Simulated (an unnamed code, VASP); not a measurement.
# Two plane-wave programs on Na

```
Na
1.0
    -2.84532    2.17583    2.17583
     2.17583   -2.84532    2.17583
     2.17583    2.17583   -2.84532
Na
1
Direct
  0.00000 0.00000 0.00000
```

Alike in both runs: task single point; functional PBEsol; k mesh 18 × 18 × 18; occupations gaussian, width 0.15 eV; no spin polarisation.

|  | VASP | unnamed code |
| --- | --- | --- |
| version | VASP 6.6.1 | unnamed code |
| potentials or method | VASP PAW PBE potentials, release 64 (Na_pv) | scalar-relativistic, plane waves, PAW |
| plane-wave cutoff (eV) | 520 | 420 |
| valence electrons in the cell | 7 | 9 |

|  | VASP | unnamed code | unnamed code less VASP |
| --- | --- | --- | --- |
| gap on the k mesh at the Fermi level (eV) | none | none | - |
| pressure (GPa) | 1.0 | 1.0 | +0.09 |
| traceless stress, the component that is largest in VASP (GPa) | 3.75 | 3.74 | -0.007 |

VASP's potentials were made for PBE, not for PBEsol. A gap of «none» marks a metal or a gap that the smearing closes. VASP's potentials hold 7 valence electrons a cell and the unnamed code's 9, so a difference there can come from the potentials and not from the codes.

Run times:

- unnamed code: 7.5 s of wall time on 1 thread of an Arm Neoverse V2, started by `dft run input.yaml --threads 1 --pin off --max-ram 2560MiB --backend cpu --events-out ev --progress --plain --runs-dir out`.

Each run was timed once on a shared host, so it is rough. A run may also have computed things that aren't shown. The unnamed code was a development build. These times show the scale of the cost.
